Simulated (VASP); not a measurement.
A run of VASP 6.6.1 is set up as follows.

Contents of INCAR:

```
SYSTEM = Cd
ALGO = Normal ; EDIFF = 1E-6
ENCUT = 500 ; GGA = PS
GGA_COMPAT = .False. ; ISIF = 2
ISMEAR = 0 ; LASPH = .True.
LCHARG = .False. ; LREAL = .False.
LWAVE = .False. ; NBANDS = 19
NELM = 120 ; PREC = Accurate
SIGMA = 0.05
```

Contents of KPOINTS:

```
k-points
0
Gamma
  14 14 6
  0 0 0
```

File POSCAR:

```
Cd
1.0
    2.9286666699      0.0000000000      0.0000000000
   -1.4643333349      2.5362997353      0.0000000000
    0.0000000000      0.0000000000      5.7371024536
Cd
2
Direct
    0.3333333333      0.6666666667      0.7500000000
    0.6666666667      0.3333333333      0.2500000000
```

Potentials or basis: VASP PAW PBE potentials, release 64 (Cd).

Run with:

```bash
$ cat potpaw_PBE.64/Cd/POTCAR > POTCAR
$ mpirun -np 1 vasp_std > vasp.out
```

Task: Estimate the band gap on the k mesh.

Result: Zero (bands 12 and 13 overlap by 4.81 eV).

Task: What does it give for the pressure?

Result: 0.4 GPa.

Stress tensor (GPa, compression positive):
```
0.49 0.00 0.00
0.00 0.49 0.00
0.00 0.00 0.22
```

Caveat: the PAW data sets were made with another functional, which shifts forces and pressure a little.

Timing: the PBEsol single point behind this (2 atoms in its input) took 36 s on one MPI rank of Intel Xeon (Emerald Rapids). The host was shared with other jobs, which can slow a run.
